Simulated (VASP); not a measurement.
# TiCo2 (P6mm) in VASP: notebook

The runs below take TiCo2 through single point, with PBE.

All numbers are computed with VASP 6.6.1; they aren't measurements. Logs are shortened: lines on timing, memory, paths and dates and some standing lists are left out, and cuts for length are marked.

## Step 1: The cell of the first run

It takes space group P6mm (No. 183, hexagonal). Conventional cell: a = 3.423 Å, b = 3.423 Å, c = 3.589 Å, α = 90.00°, β = 90.00°, γ = 120.00°. Within 3.3 Å of Ti (site symmetry 6mm) lie 12 Co at 2.51 to 2.84 Å. Within 2.6 Å of Co (site symmetry 3m) lie 3 Co at 1.98 Å and 3 Ti at 2.51 Å.

## Step 2: Single point, PBE, collinear spin, antiferromagnetic start

INCAR

```
SYSTEM = TiCo2
ALGO     = Normal         ! electronic algorithm
EDIFF    = 1E-7           ! SCF threshold, eV
ENCUT    = 520            ! plane-wave cutoff, eV
GGA      = PE             ! functional
ISIF     = 2              ! what is computed and relaxed
ISMEAR   = 0              ! smearing method
ISPIN    = 2              ! spin polarisation
LASPH    = .TRUE.         ! aspherical terms in the spheres
LCHARG   = .TRUE.         ! write CHGCAR
LELF     = .TRUE.         ! ELF
LMAXMIX  = 4              ! l up to which the mixer works
LORBIT   = 11             ! projections on sites
LREAL    = .FALSE.        ! projectors in reciprocal space
LVHAR    = .TRUE.       
LWAVE    = .FALSE.        ! write WAVECAR
MAGMOM   = 0 3 -3         ! initial moments
NBANDS   = 26             ! bands
NELM     = 150            ! most SCF steps
PREC     = Accurate       ! precision mode
SIGMA    = 0.1            ! smearing width, eV
```

KPOINTS

```
k-points
0
G
  6 6 6
  0 0 0
```

POSCAR

```
TiCo2
1.0
    3.4225618100      0.0000000000      0.0000000000
   -1.7112809000      2.9640254700      0.0000000000
    0.0000000000      0.0000000000      3.5887380700
Ti Co
1 2
Direct
    0.0000000000      0.0000000000      0.2338970800
    0.3333333300      0.6666666700      0.8035936600
    0.6666666700      0.3333333300      0.8035936600
```

Potentials or basis: VASP PAW PBE potentials, release 64 (Ti_sv, Co).

On the command line:

```bash
$ cat potpaw_PBE.64/Ti_sv/POTCAR potpaw_PBE.64/Co/POTCAR > POTCAR
$ mpirun -np 1 vasp_std > vasp.out
```

OUTCAR:

```text
SYSTEM = TiCo2
   EDIFF = 1E-7
   ENCUT = 520
   GGA = PE
   ISIF = 2
   ISMEAR = 0
   ISPIN = 2
   LASPH = .TRUE.
   LORBIT = 11
   LREAL = .FALSE.
   NELM = 150
   PREC = Accurate

 ion  position               nearest neighbor table
   1  0.000  0.000  0.234-   2 2.51   3 2.51   2 2.51   3 2.51   3 2.51   2 2.51   2 2.84   3 2.84
                             2 2.84   3 2.84   2 2.84   3 2.84
   2  0.333  0.667  0.804-   3 1.98   3 1.98   3 1.98   1 2.51   1 2.51   1 2.51   1 2.84   1 2.84
                             1 2.84
   3  0.667  0.333  0.804-   2 1.98   2 1.98   2 1.98   1 2.51   1 2.51   1 2.51   1 2.84   1 2.84
                             1 2.84

  LATTYP: Found a hexagonal cell.
 ALAT       =     3.4225618100
 C/A-ratio  =     1.0485531801

  Lattice vectors:

 A1 = (   3.4225618100,   0.0000000000,   0.0000000000)
 A2 = (  -1.7112809000,   2.9640254700,   0.0000000000)
 A3 = (   0.0000000000,   0.0000000000,   3.5887380700)

Analysis of symmetry for initial positions (statically):
=====================================================================
 Subroutine PRICEL returns:
 Original cell was already a primitive cell.

 Routine SETGRP: Setting up the symmetry group for a
 hexagonal supercell.

 Subroutine GETGRP returns: Found 12 space group operations
 (whereof 12 operations were pure point group operations)
 out of a pool of 24 trial point group operations.

The static configuration has the point symmetry C_6v.

Analysis of symmetry for dynamics (positions and initial velocities):
=====================================================================
 Subroutine PRICEL returns:
 Original cell was already a primitive cell.

 Routine SETGRP: Setting up the symmetry group for a
 hexagonal supercell.

 Subroutine GETGRP returns: Found 12 space group operations
 (whereof 12 operations were pure point group operations)
 out of a pool of 24 trial point group operations.

The dynamic configuration has the point symmetry C_6v.

Analysis of structural, dynamic, and magnetic symmetry:
=====================================================================
 Subroutine PRICEL returns:
 Original cell was already a primitive cell.

 Routine SETGRP: Setting up the symmetry group for a
 hexagonal supercell.

 Subroutine GETGRP returns: Found 12 space group operations
 (whereof 12 operations were pure point group operations)
 out of a pool of 24 trial point group operations.

The overall configuration has the point symmetry C_6v.

 Subroutine INISYM returns: Found 12 space group operations
 (whereof 12 operations are pure point group operations),
 and found     1 'primitive' translations

----------------------------------------------------------------------------------------

                                     Primitive cell

  volume of cell :      36.4062

  direct lattice vectors                    reciprocal lattice vectors
     3.422561810  0.000000000  0.000000000     0.292178799  0.168689508  0.000000000
    -1.711280900  2.964025470  0.000000000     0.000000000  0.337379017  0.000000000
     0.000000000  0.000000000  3.588738070     0.000000000  0.000000000  0.278649481

  length of vectors
     3.422561810  3.422561804  3.588738070     0.337379017  0.337379017  0.278649481

  position of ions in fractional coordinates (direct lattice)
     0.000000000  0.000000000  0.233897080
     0.333333330  0.666666670  0.803593660
     0.666666670  0.333333330  0.803593660

  ion indices of the primitive-cell ions
   primitive index   ion index
                 1           1
                 2           2
                 3           3

----------------------------------------------------------------------------------------

 KPOINTS: k-points

Automatic generation of k-mesh.
 Grid dimensions read from file:
 generate k-points for:    6    6    6

 Generating k-lattice:

  Cartesian coordinates                     Fractional coordinates (reciprocal lattice)
     0.048696467  0.028114918  0.000000000     0.166666667  0.000000000  0.000000000
     0.000000000  0.056229836  0.000000000     0.000000000  0.166666667  0.000000000
     0.000000000  0.000000000  0.046441580     0.000000000  0.000000000  0.166666667

  Length of vectors
     0.056229836  0.056229836  0.046441580

  Shift w.r.t. Gamma in fractional coordinates (k-lattice)
     0.000000000  0.000000000  0.000000000

 Subroutine IBZKPT returns following result:
 ===========================================

 Found     28 irreducible k-points:

 Following reciprocal coordinates:
            Coordinates               Weight
  0.000000  0.000000  0.000000      1.000000
  0.166667  0.000000  0.000000      6.000000
  0.333333  0.000000  0.000000      6.000000
  0.500000  0.000000  0.000000      3.000000
  0.166667  0.166667  0.000000      6.000000
  0.333333  0.166667  0.000000     12.000000
[... 16 lines left out ...]
  0.166667  0.000000  0.500000      6.000000
  0.333333  0.000000  0.500000      6.000000
 [... further k-points ...]
   k-points           NKPTS =     28   k-points in BZ     NKDIM =     28   number of bands    NBANDS=     26
   number of dos      NEDOS =    301   number of ions     NIONS =      3
   total plane-waves  NPLWV =  21952
   dimension x,y,z NGX =    28 NGY =   28 NGZ =   28
   dimension x,y,z NGXF=    56 NGYF=   56 NGZF=   56
   ions per type =               1   2
   NGX,Y,Z   is equivalent  to a cutoff of  13.60, 13.60, 12.97 a.u.
   NGXF,Y,Z  is equivalent  to a cutoff of  27.20, 27.20, 25.94 a.u.
 SYSTEM =  TiCo2
   PREC   = accura    normal or accurate (medium, high low for compatibility)
   ISTART =      0    job   : 0-new  1-cont  2-samecut
   ICHARG =      2    charge: 1-file 2-atom 10-const
   ISPIN  =      2    spin polarized calculation?
   LNONCOLLINEAR =      F non collinear calculations
   LSORBIT =      F    spin-orbit coupling
   LASPH  =      T    aspherical Exc in radial PAW
   ENCUT  =  520.0 eV  38.22 Ry    6.18 a.u.   6.36  6.36  6.67*2*pi/ulx,y,z
   NELM   =    150;   NELMIN=  2; NELMDL= -5     # of ELM steps
   EDIFF  = 0.1E-06   stopping-criterion for ELM
   LREAL  =      F    real-space projection
   EDIFFG = 0.1E-05   stopping-criterion for IOM
   NSW    =      0    number of steps for IOM
   IBRION =     -1    ionic relax: 0-MD 1-quasi-New 2-CG
   NFREE  =      0    steps in history (QN), initial steepest desc. (CG)
   ISIF   =      2    stress and relaxation
   ISYM   =      2    0-nonsym 1-usesym 2-fastsym
   POTIM  = 0.5000    time-step for ionic-motion
   TEBEG  =    0.0;   TEEND  =   0.0 temperature during run
   PSTRESS=    0.0 pullay stress
   NELECT =      30.0000    total number of electrons
   NUPDOWN=      -1.0000    fix difference up-down
   EMIN   =  10.00;   EMAX   =-10.00  energy-range for DOS
   EFERMI =   0.00;   METHOD = LEGACY
   ISMEAR =     0;   SIGMA  =   0.10  broadening in eV -4-tet -1-fermi 0-gaus
   EFERMI_NEDOS =   21; number of points for ismear=-14 and -15
   IALGO  =     38    algorithm
   IMIX   =      4    mixing-type and parameters
     AMIX     =   0.40;   BMIX     =  1.00
     AMIX_MAG =   1.60;   BMIX_MAG =  1.00
  volume/ion in A,a.u.               =      12.14        81.89
  Fermi-wavevector in a.u.,A,eV,Ry     =   1.534818  2.900386 32.050791  2.355667
  Thomas-Fermi vector in A             =   2.641693
   LORBIT       =     11    0 simple, 1 ext, 2 COOP (PROOUT), +10 PAW based schemes
   GGA     = PE    functional components
   LHFCALC =     F    Hartree Fock is set to
   AEXX    =    0.0000 exact exchange contribution
   IVDW    =     0    specifies the selected vdW correction
   LEPSILON=     F    determine dielectric tensor
   LRPA    =     F    only Hartree local field effects (RPA)
 spin polarized calculation
 Gauss-broadening in eV      SIGMA  =   0.10
  energy-cutoff  :      520.00
  volume of cell :       36.41
 maximum number of plane-waves:       998
 NGX is ok and might be reduce to    28
   NGX = 13   NGY = 13   NGZ = 13

 number of electron      30.0000013 magnetization      -0.0000000

 number of electron      30.0000013 magnetization       0.0000000

 Free energy of the ion-electron system (eV)
  ---------------------------------------------------
  ext. energy  EPLUGINS =         0.00000000
  ---------------------------------------------------
  free energy    TOTEN  =       -20.65687256 eV

  energy without entropy =      -20.64305717  energy(sigma->0) =      -20.64996486

 E-fermi :  10.4299     XC(G=0): -12.8299

 val. band max:       10.4108421329   @ k =   0.5000   0.0000   0.5000
 cond. band min:      10.4747347185   @ k =   0.3333   0.1667   0.1667
 fundamental gap:      0.0638925856
 Fermi energy:        10.4298581720

 spin component 1

 k-point     1 :       0.0000    0.0000    0.0000
  band No.  band energies     occupation
      1     -46.7433      1.00000
      2     -22.9805      1.00000
      3     -22.9365      1.00000
      4     -22.9365      1.00000
      5       2.3274      1.00000
      6       5.7644      1.00000
[... 18 lines left out ...]
     25      22.6842      0.00000
     26      22.7435      0.00000
[... 644 lines left out ...]
      4     -22.9542      1.00000
      5       5.5672      1.00000
      6       5.9257      1.00000
[... 18 lines left out ...]
     25      22.4292      0.00000
     26      22.7215      0.00000

 [... further k-points ...]

 spin component 2

 k-point     1 :       0.0000    0.0000    0.0000
  band No.  band energies     occupation
      1     -46.7433      1.00000
      2     -22.9805      1.00000
      3     -22.9365      1.00000
      4     -22.9365      1.00000
      5       2.3274      1.00000
      6       5.7644      1.00000
[... 18 lines left out ...]
     25      22.6842      0.00000
     26      22.7205      0.00000
[... 644 lines left out ...]
      4     -22.9542      1.00000
      5       5.5672      1.00000
      6       5.9257      1.00000
[... 18 lines left out ...]
     25      22.4292      0.00000
     26      22.7215      0.00000

 [... further k-points ...]
[... 5 lines left out ...]
  --------------------------------------------------------------------------------------
  -------------------------------------------------------------------------------------
  Total       11.7333716     11.7333716      0.4112955      0.0000000      0.0000000     -0.0000000
  in kB      516.3669242    516.3669230     18.1004567      0.0000009      0.0000000     -0.0000000
  external PRESSURE =     350.2781013 kB  Pullay stress =       0.0000000 kB

 VOLUME and BASIS-vectors are now :
 -----------------------------------------------------------------------------
  energy-cutoff  :      520.00
  volume of cell :       36.41
      direct lattice vectors                 reciprocal lattice vectors
     3.422561810  0.000000000  0.000000000     0.292178799  0.168689508  0.000000000
    -1.711280900  2.964025470  0.000000000     0.000000000  0.337379017  0.000000000
     0.000000000  0.000000000  3.588738070     0.000000000  0.000000000  0.278649481

 POSITION                                       TOTAL-FORCE (eV/Angst)
 -----------------------------------------------------------------------------------
      0.00000      0.00000      0.83940         0.000000      0.000000      1.922931
     -0.00000      1.97602      2.88389        -0.000000     -0.000000     -0.961466
      1.71128      0.98801      2.88389        -0.000000     -0.000000     -0.961466
 -----------------------------------------------------------------------------------
    total drift:                               -0.000000     -0.000000     -0.000292

  FREE ENERGIE OF THE ION-ELECTRON SYSTEM (eV)
  ---------------------------------------------------
  free  energy   TOTEN  =       -20.6568725550 eV

  energy  without entropy=      -20.6430571693  energy(sigma->0) =      -20.64996486

 total charge

# of ion       s       p       d       tot
------------------------------------------
    1        2.224   6.159   1.869  10.251
    2        0.671   0.654   7.549   8.873
    3        0.671   0.654   7.549   8.873
--------------------------------------------------
tot          3.565   7.466  16.966  27.996

 magnetization (x)

# of ion       s       p       d       tot
------------------------------------------
    1        0.000   0.000   0.000   0.000
    2        0.000  -0.000  -0.000  -0.000
    3       -0.000   0.000   0.000   0.000
--------------------------------------------------
tot          0.000   0.000   0.000   0.000
```

It took 100 s on 1 thread of Intel Xeon Platinum 8259CL at 2.50GHz (Skylake/Cascade Lake), shared host; peak memory 0.19 GiB.

Results:

* Free energy: -20.6569 eV
* Pressure: 35.0 GPa
* Largest force: 1.923 eV/Å
* Band gap on the k mesh: zero (filled and empty bands overlap)
* Net moment: 0.00 μB per cell
* Valence electrons inside the program's atomic spheres: Ti 10.25; Co 8.87

Forces on the atoms (eV/Å):
```
Ti   0.000  0.000  1.923
Co   0.000  0.000 -0.961
Co   0.000  0.000 -0.961
```

Levels at points of the mesh, in eV from the Fermi level:
Spin up:
```tsv
k point	band 11	band 12	band 13	band 14	band 15	band 16	band 17	band 18	band 19	band 20
(0.00, 0.00, 0.00)	-2.56	-2.56	-1.11	-1.11	-0.59	0.42	0.50	0.50	2.42	2.42
(0.50, 0.00, 0.00)	-3.02	-2.15	-2.04	-0.23	0.12	1.15	1.49	1.58	2.06	2.26
(0.00, 0.00, 0.50)	-2.47	-2.47	-2.16	-0.54	-0.54	-0.12	1.66	1.66	1.99	2.22
(0.50, 0.00, 0.50)	-1.94	-1.50	-0.97	-0.37	-0.02	0.17	0.27	0.75	1.67	1.99
```
Spin down:
```
           k point  band 13  band 14  band 15  band 16  band 17  band 18
(0.00, 0.00, 0.00)    -1.11    -1.11    -0.59     0.42     0.50     0.50
(0.50, 0.00, 0.00)    -2.04    -0.23     0.12     1.15     1.49     1.58
(0.00, 0.00, 0.50)    -2.16    -0.54    -0.54    -0.12     1.66     1.66
(0.50, 0.00, 0.50)    -0.97    -0.37    -0.02     0.17     0.27     0.75
```

Caveat: the starting moments collapsed, and a magnetic state may lie lower; forces of over 1 eV/Å act on the atoms, so gaps and moduli don't describe the material at rest.

## Step 3: Single point, PBE, collinear spin, antiferromagnetic start

INCAR: that of step 2 with these lines changed.

```diff
@@ -2,5 +2,6 @@
 ALGO     = Normal         ! electronic algorithm
-EDIFF    = 1E-7           ! SCF threshold, eV
-ENCUT    = 520            ! plane-wave cutoff, eV
+EDIFF    = 1E-6           ! SCF threshold, eV
+ENCUT    = 600            ! plane-wave cutoff, eV
 GGA      = PE             ! functional
+GGA_COMPAT= .FALSE.      
 ISIF     = 2              ! what is computed and relaxed
@@ -17,4 +18,4 @@
 MAGMOM   = 0 3 -3         ! initial moments
-NBANDS   = 26             ! bands
-NELM     = 150            ! most SCF steps
+NBANDS   = 34             ! bands
+NELM     = 200            ! most SCF steps
 PREC     = Accurate       ! precision mode
```

KPOINTS is that of step 2.

POSCAR is that of step 2.

Potentials or basis: VASP PAW PBE potentials, release 64 (Ti_sv, Co_sv).

On the command line:

```bash
$ cat potpaw_PBE.64/Ti_sv/POTCAR potpaw_PBE.64/Co_sv/POTCAR > POTCAR
$ mpirun -np 1 vasp_std > vasp.out
```

Wall time 46 s (1 thread of Intel Xeon 6975P-C (Granite Rapids), shared host); peak memory 0.21 GiB.

It converged, with:

```yaml
Free_energy: -20.7051 eV
Pressure: 35.1 GPa
Largest_force: 1.930 eV/Å
Band_gap_on_the_k_mesh: zero (filled and empty bands overlap)
Net_moment: 0.00 μB per cell
Valence_electrons_inside_the_program's_atomic_spheres: Ti 10.25; Co 15.38
```

Forces on the atoms (eV/Å):
```
Ti   0.000  0.000  1.930
Co   0.000  0.000 -0.965
Co   0.000  0.000 -0.965
```

Stress tensor (GPa, compression positive):
```
52.76  0.00  0.00
 0.00 52.76  0.00
 0.00  0.00 -0.25
```

Levels at points of the mesh, in eV from the Fermi level:
Spin up:
```
           k point  band 19  band 20  band 21  band 22  band 23  band 24  band 25  band 26  band 27  band 28
(0.00, 0.00, 0.00)    -2.57    -2.57    -1.11    -1.11    -0.59     0.41     0.50     0.50     2.42     2.42
(0.50, 0.00, 0.00)    -3.03    -2.16    -2.06    -0.22     0.13     1.15     1.51     1.59     2.06     2.27
(0.00, 0.00, 0.50)    -2.48    -2.48    -2.19    -0.55    -0.55    -0.11     1.66     1.66     1.99     2.22
(0.50, 0.00, 0.50)    -1.96    -1.51    -0.98    -0.37    -0.03     0.18     0.26     0.77     1.66     2.00
```
Spin down:
```
           k point  band 21  band 22  band 23  band 24  band 25  band 26
(0.00, 0.00, 0.00)    -1.11    -1.11    -0.59     0.41     0.50     0.50
(0.50, 0.00, 0.00)    -2.06    -0.22     0.13     1.15     1.51     1.59
(0.00, 0.00, 0.50)    -2.19    -0.55    -0.55    -0.11     1.66     1.66
(0.50, 0.00, 0.50)    -0.98    -0.37    -0.03     0.18     0.26     0.77
```

Caveat: the starting moments collapsed, and a magnetic state may lie lower; forces of over 1 eV/Å act on the atoms, so gaps and moduli don't describe the material at rest.
